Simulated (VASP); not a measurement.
A run of VASP 6.6.1 is set up as follows.

INCAR

```
SYSTEM = Co
PREC = Accurate
ENCUT = 600
EDIFF = 1E-6
ISMEAR = -1
SIGMA = 0.05
LREAL = .False.
LASPH = .True.
NELM = 150
ALGO = Normal
ISIF = 3
LWAVE = .False.
LCHARG = .False.
ISPIN = 2
MAGMOM = 2 2
LORBIT = 11
LMAXMIX = 4
GGA = RP
IVDW = 13
IBRION = 2
NSW = 60
EDIFFG = -0.01
```

Contents of KPOINTS:

```
Automatic mesh
0
Gamma
  12 12 7
  0 0 0
```

Contents of POSCAR:

```
Co
1.0
    2.4873648738      0.0000000000      0.0000000000
   -1.2436824369      2.1541211692      0.0000000000
    0.0000000000      0.0000000000      4.0632895034
Co
2
Direct
    0.3333333333      0.6666666667      0.7401390000
    0.6666666667      0.3333333333      0.2598610000
```

Potentials or basis: VASP PAW PBE potentials, release 64 (Co).

Run with:

```console
$ cat potpaw_PBE.64/Co/POTCAR > POTCAR
$ mpirun -np 1 vasp_std > vasp.out
```

Question: Predict the space group after relaxing (to 0.1 Å).

Answer: P6_3/mmc (No. 194).

Question: Predict the relaxed volume.

Answer: 10.52 Å³/atom.

Question: What does it give for the site moments?

Answer: Co +1.62 μB.

Question: Predict the dispersion energy per atom.

Answer: -0.863 eV.

Forces in eV/Å, atoms in the order of the input:
```
Co   0.000  0.000  0.004
Co   0.000  0.000 -0.004
```

Caveat: the PAW data sets were made with another functional, which shifts forces and pressure a little.

The RPBE+D4 cell relaxation behind this (2 atoms in its input) took 3 min (wall time) on one MPI rank of Intel Xeon Platinum 8488C (Sapphire Rapids). The host was shared with other jobs, which can slow a run.
